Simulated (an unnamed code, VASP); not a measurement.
# Two plane-wave programs on B2O3

File INCAR:

```
SYSTEM = B2O3
PREC     = Accurate       ! precision mode
ENCUT    = 600            ! plane-wave cutoff, eV
EDIFF    = 1E-6           ! SCF threshold, eV
ISMEAR   = 0              ! smearing method
SIGMA    = 0.02           ! smearing width, eV
LREAL    = .False.        ! projectors in reciprocal space
LASPH    = .True.         ! aspherical terms in the spheres
NELM     = 100            ! most SCF steps
ALGO     = Normal         ! electronic algorithm
ISIF     = 3              ! what is computed and relaxed
LWAVE    = .False.        ! write WAVECAR
LCHARG   = .False.        ! write CHGCAR
IBRION   = 2              ! ionic algorithm
NSW      = 70             ! ionic steps
EDIFFG   = -0.005         ! ionic threshold
```

File KPOINTS:

```
regular mesh
0
Gamma
  6 6 6
  0 0 0
```

File POSCAR:

```
B2O3
1.0
    3.9351594632     -2.3343385751      0.0000000000
    3.9351594632      2.3343385751      0.0000000000
    0.0000000000      0.0000000000      4.1688027797
B O
4 6
Direct
    0.3233030453      0.0072980620      0.4323575957
    0.6766969547      0.9927019380      0.9323575957
    0.0072980620      0.3233030453      0.9323575957
    0.9927019380      0.6766969547      0.4323575957
    0.2416311060      0.7583688940      0.4971212073
    0.7583688940      0.2416311060      0.9971212073
    0.6598941425      0.9186895971      0.5827808057
    0.3401058575      0.0813104029      0.0827808057
    0.9186895971      0.6598941425      0.0827808057
    0.0813104029      0.3401058575      0.5827808057
```

Input for the unnamed code:

```yaml
crystal:
  lattice:
    - [3.9351594632, -2.3343385751, 0.0]
    - [3.9351594632, 2.3343385751, 0.0]
    - [0.0, 0.0, 4.1688027797]
  atoms:
    - { symbol: B, position: [0.3233030453, 0.007298062, 0.4323575957] }
    - { symbol: B, position: [0.6766969547, 0.992701938, 0.9323575957] }
    - { symbol: B, position: [0.007298062, 0.3233030453, 0.9323575957] }
    - { symbol: B, position: [0.992701938, 0.6766969547, 0.4323575957] }
    - { symbol: O, position: [0.241631106, 0.758368894, 0.4971212073] }
    - { symbol: O, position: [0.758368894, 0.241631106, 0.9971212073] }
    - { symbol: O, position: [0.6598941425, 0.9186895971, 0.5827808057] }
    - { symbol: O, position: [0.3401058575, 0.0813104029, 0.0827808057] }
    - { symbol: O, position: [0.9186895971, 0.6598941425, 0.0827808057] }
    - { symbol: O, position: [0.0813104029, 0.3401058575, 0.5827808057] }
basis:
  ecutwfc: 420
kpoints:
  mp_grid: { grid: [6, 6, 6] }
hamiltonian:
  xc: lda
scf:
  occupations: { method: gaussian, width: 0.02 }
output:
  forces: true
  stress: true
  eigenvalues: true
relax:
  adjacent_minimum: "off"
  f_tol: 0.005
  max_steps: 50
  cell: { stress_tol: 0.05 }
```

Alike in both runs: task relaxation of cell and atoms; functional LDA; k mesh 6 × 6 × 6; occupations gaussian, width 0.02 eV; no spin polarisation.

|  | VASP | unnamed code |
| --- | --- | --- |
| version | VASP 6.6.1 | unnamed code |
| potentials or method | VASP PAW LDA potentials, release 64 (B, O) | scalar-relativistic, plane waves, PAW |
| plane-wave cutoff (eV) | 600 | 420 |
| valence electrons in the cell | 48 | 48 |

|  | VASP | unnamed code | unnamed code less VASP |
| --- | --- | --- | --- |
| gap on the k mesh at the Fermi level, each at its own relaxed structure (eV) | 8.57 | 8.59 | +0.017 |
| relaxed volume (Å³/atom) | 7.29 | 7.28 | -0.010 |
| relaxed length of the cell vector where the two differ most in proportion (Å) | 4.511 | 4.508 | -0.0031 |

LDA's correlation is that of Perdew and Zunger in VASP and of Perdew and Wang (1992) in the unnamed code.

Cost of the runs:

|  | unnamed code | VASP |
| --- | --- | --- |
| wall time | 38 s | not given |
| run on | 4 threads | 1 core |
| processor | AMD EPYC 7R43 (Zen 3) | Intel Xeon 6975P-C (Granite Rapids) |
| launch command | `dft run input.yaml --threads 4 --pin off --max-ram 10240MiB --backend cpu --events-out ev --progress --plain --runs-dir out` | `mpirun -np 1 vasp_std > vasp.out` |

Each time is that of a single run on a host shared with other jobs, which can slow it. The unnamed code's time covers its whole relaxation, of 11 steps. The unnamed code was a development build.
